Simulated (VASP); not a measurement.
# SiW2 (P4/nmm) in VASP: relaxation of cell and atoms with PBE

Aim: the relaxation of cell and atoms of SiW2 with PBE.

All numbers are computed with VASP 6.6.1; they aren't measurements. Logs are shortened: lines on timing, memory, paths and dates and some standing lists are left out, and cuts for length are marked.

## 1. The cell of the first run

Symmetry: P4/nmm, No. 129, tetragonal system. Conventional cell: a = 3.695 Å, b = 3.695 Å, c = 6.753 Å, α = 90.00°, β = 90.00°, γ = 90.00°. Si (site symmetry 4mm) has 9 W at 2.53 to 2.67 Å within 3.3 Å. Within 3.4 Å of W (site symmetry -4m2) lie 8 W at 2.61 to 2.95 Å and 4 Si at 2.67 Å. Within 3.4 Å of W (site symmetry 4mm) lie 5 Si at 2.53 to 2.64 Å and 8 W at 2.95 to 3.39 Å.

The cell was generated, and may not be a known phase.

## 2. Relaxation of cell and atoms, PBE

The input, INCAR:

```
PREC = Accurate
ENCUT = 600
EDIFF = 1E-6
ISMEAR = 0
SIGMA = 0.1
LREAL = False
LASPH = True
NELM = 60
ALGO = Fast
ISIF = 3
LWAVE = False
LCHARG = False
GGA = PE
IBRION = 2
NSW = 100
EDIFFG = -0.01
```

The input, KPOINTS:

```
regular mesh
0
Gamma
  10 10 6
```

The input, POSCAR:

```
SiW2
1.0
    3.6954156442      0.0000000000      0.0000000000
    0.0000000000      3.6954156442      0.0000000000
    0.0000000000      0.0000000000      6.7532712273
Si W
2 4
Direct
    0.0000000000      0.5000000000      0.7143511265
    0.5000000000      0.0000000000      0.2856488735
    0.0000000000      0.0000000000      0.0000000000
    0.5000000000      0.5000000000      0.0000000000
    0.0000000000      0.5000000000      0.3402506299
    0.5000000000      0.0000000000      0.6597493701
```

Potentials or basis: VASP PAW PBE potentials, release 64 (Si, W_sv).

On the command line:

```bash
cat potpaw_PBE.64/Si/POTCAR potpaw_PBE.64/W_sv/POTCAR > POTCAR
mpirun -np 1 vasp_std > vasp.out
```

OUTCAR:

```text
PREC = Accurate
   ENCUT = 600
   EDIFF = 1E-6
   ISMEAR = 0
   LREAL = False
   LASPH = True
   NELM = 60
   ISIF = 3
   GGA = PE
   IBRION = 2
   NSW = 100
   EDIFFG = -0.01

 ion  position               nearest neighbor table
   1  0.000  0.500  0.714-   5 2.53   6 2.64   6 2.64   6 2.64   6 2.64   3 2.67   4 2.67   4 2.67
                             3 2.67
   2  0.500  0.000  0.286-   6 2.53   5 2.64   5 2.64   5 2.64   5 2.64   3 2.67   3 2.67   4 2.67
                             4 2.67
   3  0.000  0.000  0.000-   4 2.61   4 2.61   4 2.61   4 2.61   2 2.67   2 2.67   1 2.67   1 2.67
                             5 2.95   6 2.95   6 2.95   5 2.95
   4  0.500  0.500  0.000-   3 2.61   3 2.61   3 2.61   3 2.61   2 2.67   1 2.67   1 2.67   2 2.67
                             5 2.95   6 2.95   5 2.95   6 2.95
   5  0.000  0.500  0.340-   1 2.53   2 2.64   2 2.64   2 2.64   2 2.64   3 2.95   4 2.95   4 2.95
                             3 2.95   6 3.39   6 3.39   6 3.39   6 3.39
   6  0.500  0.000  0.660-   2 2.53   1 2.64   1 2.64   1 2.64   1 2.64   4 2.95   4 2.95   3 2.95
                             3 2.95   5 3.39   5 3.39   5 3.39   5 3.39

  LATTYP: Found a simple tetragonal cell.
 ALAT       =     3.6954156442
 C/A-ratio  =     1.8274727061

  Lattice vectors:

 A1 = (   3.6954156442,   0.0000000000,   0.0000000000)
 A2 = (   0.0000000000,   3.6954156442,   0.0000000000)
 A3 = (   0.0000000000,   0.0000000000,   6.7532712273)

Analysis of symmetry for initial positions (statically):
=====================================================================
 Subroutine PRICEL returns:
 Original cell was already a primitive cell.

 Routine SETGRP: Setting up the symmetry group for a
 simple tetragonal supercell.

 Subroutine GETGRP returns: Found 16 space group operations
 (whereof  8 operations were pure point group operations)
 out of a pool of 16 trial point group operations.

The static configuration has the point symmetry D_2d.
 The point group associated with its full space group is D_4h.

Analysis of symmetry for dynamics (positions and initial velocities):
=====================================================================
 Subroutine PRICEL returns:
 Original cell was already a primitive cell.

 Routine SETGRP: Setting up the symmetry group for a
 simple tetragonal supercell.

 Subroutine GETGRP returns: Found 16 space group operations
 (whereof  8 operations were pure point group operations)
 out of a pool of 16 trial point group operations.

The dynamic configuration has the point symmetry D_2d.
 The point group associated with its full space group is D_4h.

 Subroutine INISYM returns: Found 16 space group operations
 (whereof  8 operations are pure point group operations),
 and found     1 'primitive' translations

----------------------------------------------------------------------------------------

                                     Primitive cell

  volume of cell :      92.2233

  direct lattice vectors                    reciprocal lattice vectors
     3.695415644  0.000000000  0.000000000     0.270605555  0.000000000  0.000000000
     0.000000000  3.695415644  0.000000000     0.000000000  0.270605555  0.000000000
     0.000000000  0.000000000  6.753271227     0.000000000  0.000000000  0.148076386

  length of vectors
     3.695415644  3.695415644  6.753271227     0.270605555  0.270605555  0.148076386

  position of ions in fractional coordinates (direct lattice)
     0.000000000  0.500000000  0.714351126
     0.500000000  0.000000000  0.285648874
     0.000000000  0.000000000  0.000000000
     0.500000000  0.500000000  0.000000000
     0.000000000  0.500000000  0.340250630
     0.500000000  0.000000000  0.659749370

  ion indices of the primitive-cell ions
   primitive index   ion index
                 1           1
                 2           2
                 3           3
                 4           4
                 5           5
                 6           6

----------------------------------------------------------------------------------------

 KPOINTS: regular mesh

Automatic generation of k-mesh.
 Grid dimensions read from file:
 generate k-points for:   10   10    6

 Generating k-lattice:

  Cartesian coordinates                     Fractional coordinates (reciprocal lattice)
     0.027060555  0.000000000  0.000000000     0.100000000  0.000000000  0.000000000
     0.000000000  0.027060555  0.000000000     0.000000000  0.100000000  0.000000000
     0.000000000  0.000000000  0.024679398     0.000000000  0.000000000  0.166666667

  Length of vectors
     0.027060555  0.027060555  0.024679398

  Shift w.r.t. Gamma in fractional coordinates (k-lattice)
     0.000000000  0.000000000  0.000000000

 Subroutine IBZKPT returns following result:
 ===========================================

 Found     84 irreducible k-points:

 Following reciprocal coordinates:
            Coordinates               Weight
  0.000000  0.000000  0.000000      1.000000
  0.100000  0.000000  0.000000      4.000000
  0.200000  0.000000  0.000000      4.000000
  0.300000  0.000000  0.000000      4.000000
  0.400000  0.000000  0.000000      4.000000
  0.500000  0.000000  0.000000      2.000000
[... 16 lines left out ...]
  0.100000  0.000000  0.166667      8.000000
  0.200000  0.000000  0.166667      8.000000
 [... further k-points ...]
   k-points           NKPTS =     84   k-points in BZ     NKDIM =     84   number of bands    NBANDS=     38
   number of dos      NEDOS =    301   number of ions     NIONS =      6
   total plane-waves  NPLWV =  48600
   dimension x,y,z NGX =    30 NGY =   30 NGZ =   54
   dimension x,y,z NGXF=    60 NGYF=   60 NGZF=  108
   ions per type =               2   4
   NGX,Y,Z   is equivalent  to a cutoff of  13.50, 13.50, 13.29 a.u.
   NGXF,Y,Z  is equivalent  to a cutoff of  26.99, 26.99, 26.59 a.u.
 SYSTEM =  unknown system
   PREC   = accura    normal or accurate (medium, high low for compatibility)
   ISTART =      0    job   : 0-new  1-cont  2-samecut
   ICHARG =      2    charge: 1-file 2-atom 10-const
   ISPIN  =      1    spin polarized calculation?
   LNONCOLLINEAR =      F non collinear calculations
   LSORBIT =      F    spin-orbit coupling
   LASPH  =      T    aspherical Exc in radial PAW
   ENCUT  =  600.0 eV  44.10 Ry    6.64 a.u.   7.38  7.38 13.49*2*pi/ulx,y,z
   NELM   =     60;   NELMIN=  2; NELMDL= -5     # of ELM steps
   EDIFF  = 0.1E-05   stopping-criterion for ELM
   LREAL  =      F    real-space projection
   EDIFFG = -.1E-01   stopping-criterion for IOM
   NSW    =    100    number of steps for IOM
   IBRION =      2    ionic relax: 0-MD 1-quasi-New 2-CG
   NFREE  =      1    steps in history (QN), initial steepest desc. (CG)
   ISIF   =      3    stress and relaxation
   ISYM   =      2    0-nonsym 1-usesym 2-fastsym
   POTIM  = 0.5000    time-step for ionic-motion
   TEBEG  =    0.0;   TEEND  =   0.0 temperature during run
   PSTRESS=    0.0 pullay stress
   NELECT =      64.0000    total number of electrons
   NUPDOWN=      -1.0000    fix difference up-down
   EMIN   =  10.00;   EMAX   =-10.00  energy-range for DOS
   EFERMI =   0.00;   METHOD = LEGACY
   ISMEAR =     0;   SIGMA  =   0.10  broadening in eV -4-tet -1-fermi 0-gaus
   EFERMI_NEDOS =   21; number of points for ismear=-14 and -15
   IALGO  =     68    algorithm
   IMIX   =      4    mixing-type and parameters
     AMIX     =   0.40;   BMIX     =  1.00
     AMIX_MAG =   1.60;   BMIX_MAG =  1.00
  volume/ion in A,a.u.               =      15.37       103.73
  Fermi-wavevector in a.u.,A,eV,Ry     =   1.449399  2.738967 28.582532  2.100757
  Thomas-Fermi vector in A             =   2.567130
   LORBIT       =      0    0 simple, 1 ext, 2 COOP (PROOUT), +10 PAW based schemes
   GGA     = PE    functional components
   LHFCALC =     F    Hartree Fock is set to
   AEXX    =    0.0000 exact exchange contribution
   IVDW    =     0    specifies the selected vdW correction
   LEPSILON=     F    determine dielectric tensor
   LRPA    =     F    only Hartree local field effects (RPA)
 conjugate gradient relaxation of ions
 non-spin polarized calculation
 RMM-DIIS sequential band-by-band and
 Gauss-broadening in eV      SIGMA  =   0.10
  energy-cutoff  :      600.00
  volume of cell :       92.22
 maximum number of plane-waves:      3127
 NGX is ok and might be reduce to    30

--------------------------------------- Ionic step        1  -------------------------------------------

 number of electron      64.0000009 magnetization

 Free energy of the ion-electron system (eV)
  ---------------------------------------------------
  ext. energy  EPLUGINS =         0.00000000
  ---------------------------------------------------
  free energy    TOTEN  =       -62.05875948 eV

  energy without entropy =      -62.03790908  energy(sigma->0) =      -62.04833428

------------------------ aborting loop because EDIFF is reached ----------------------------------------

  FORCE on cell =-STRESS in cart. coord.  units (eV):
  Direction    XX          YY          ZZ          XY          YZ          ZX
  --------------------------------------------------------------------------------------
  -------------------------------------------------------------------------------------
  Total        0.0643981      0.0643981      0.2280681      0.0000000      0.0000000      0.0000000
  in kB        1.1187757      1.1187757      3.9621805      0.0000000      0.0000000      0.0000000
  external PRESSURE =       2.0665773 kB  Pullay stress =       0.0000000 kB
[... 305 lines left out ...]
  energy  without entropy=      -62.0392463635  energy(sigma->0) =      -62.04941071

--------------------------------------- Ionic step        9  -------------------------------------------

 number of electron      64.0000008 magnetization

 Free energy of the ion-electron system (eV)
  ---------------------------------------------------
  ext. energy  EPLUGINS =         0.00000000
  ---------------------------------------------------
  free energy    TOTEN  =       -62.05958458 eV

  energy without entropy =      -62.03927096  energy(sigma->0) =      -62.04942777

 E-fermi :  10.9319     XC(G=0): -12.8220

 val. band max:       10.9305324879   @ k =   0.4000   0.4000   0.3333
 cond. band min:      10.9431963990   @ k =   0.3000   0.0000   0.0000
 fundamental gap:      0.0126639110
 Fermi energy:        10.9318814035

 k-point     1 :       0.0000    0.0000    0.0000
  band No.  band energies     occupation
      1     -63.2718      2.00000
      2     -63.2603      2.00000
      3     -63.1644      2.00000
      4     -62.9565      2.00000
      5     -27.9641      2.00000
      6     -27.9641      2.00000
[... 973 lines left out ...]
     37      13.1816      0.00000
     38      13.7973      0.00000

 [... further k-points ...]
[... 5 lines left out ...]
  --------------------------------------------------------------------------------------
  -------------------------------------------------------------------------------------
  Total        0.0059718      0.0059718     -0.0042543      0.0000000      0.0000000      0.0000000
  in kB        0.1037186      0.1037186     -0.0738883      0.0000000      0.0000000      0.0000000
  external PRESSURE =       0.0445163 kB  Pullay stress =       0.0000000 kB
[... 21 lines left out ...]
  FREE ENERGIE OF THE ION-ELECTRON SYSTEM (eV)
  ---------------------------------------------------
  free  energy   TOTEN  =       -62.0595845820 eV

  energy  without entropy=      -62.0392709622  energy(sigma->0) =      -62.04942777

 reached required accuracy - stopping structural energy minimisation
```

It took 32 min on 1 thread of Intel Xeon 8259CL, shared host; peak memory 0.43 GiB.

What came out:

```yaml
Free_energy: -62.0596 eV
Relaxed_volume: 15.37 Å³/atom
Relaxed_cell: a = 3.694 Å, b = 3.694 Å, c = 6.760 Å, α = 90.00°, β = 90.00°, γ = 90.00°
Space_group_after_relaxing_to_0.1_Å: P4/nmm (No. 129)
Energy_gained_by_relaxing: 0.1 meV/atom
Ionic_steps: 9
Pressure_after_relaxing: 0.0 GPa
Largest_force_after_relaxing: 0.004 eV/Å
Band_gap_on_the_k_mesh: zero (bands 32 and 33 overlap by 0.97 eV)
```

Forces on the atoms (eV/Å):
```
Si   0.000  0.000  0.004
Si   0.000  0.000 -0.004
W    0.000  0.000  0.000
W    0.000  0.000  0.000
W    0.000  0.000  0.003
W    0.000  0.000 -0.003
```

The path:
```
step  energy change (eV)  largest force (eV/Å)  pressure (GPa)  volume (Å³)
   1              0.0000                0.1088            0.21        92.22
   2             -0.0003                0.0115           -0.64        92.49
   3             -0.0005                0.0441           -0.31        92.39
   4             -0.0007                0.0207            0.23        92.16
   5             -0.0008                0.0115            0.02        92.24
   6             -0.0008                0.0110            0.04        92.25
   7             -0.0007                0.0252           -0.15        92.32
   8             -0.0008                0.0109            0.00        92.25
   9             -0.0008                0.0042            0.00        92.25
```

Final structure:
```
CELL_PARAMETERS angstrom
3.69403 0.00000 0.00000
0.00000 3.69403 0.00000
0.00000 0.00000 6.76022
ATOMIC_POSITIONS crystal
Si 0.00000 0.50000 0.71419
Si 0.50000 0.00000 0.28581
W 0.00000 0.00000 0.00000
W 0.50000 0.50000 0.00000
W 0.00000 0.50000 0.34118
W 0.50000 0.00000 0.65882
```

Levels at points of the mesh, in eV from the Fermi level:
| k point | band 28 | band 29 | band 30 | band 31 | band 32 | band 33 | band 34 | band 35 | band 36 | band 37 |
| --- | --- | --- | --- | --- | --- | --- | --- | --- | --- | --- |
| (0.00, 0.00, 0.00) | -1.48 | -1.48 | -0.87 | -0.66 | -0.66 | -0.16 | -0.10 | 1.89 | 2.28 | 2.28 |
| (0.50, 0.00, 0.00) | -2.03 | -1.78 | -1.78 | -0.21 | -0.21 | 0.34 | 0.34 | 0.93 | 0.93 | 1.50 |
| (0.50, 0.50, 0.00) | -2.64 | -1.40 | -1.40 | 0.21 | 0.21 | 0.47 | 0.47 | 0.99 | 0.99 | 2.62 |
| (0.00, 0.00, 0.50) | -1.50 | -1.50 | -1.13 | -1.01 | -1.01 | -0.16 | 0.13 | 1.03 | 1.03 | 2.85 |
| (0.50, 0.00, 0.50) | -2.16 | -1.36 | -1.36 | -0.56 | -0.56 | 0.20 | 0.20 | 0.94 | 0.94 | 1.65 |
| (0.50, 0.50, 0.50) | -3.09 | -2.65 | -2.65 | 0.37 | 0.37 | 0.74 | 0.74 | 0.97 | 0.97 | 2.70 |

Caveat: spin-orbit coupling is left out, which moves the levels of the heavy elements.
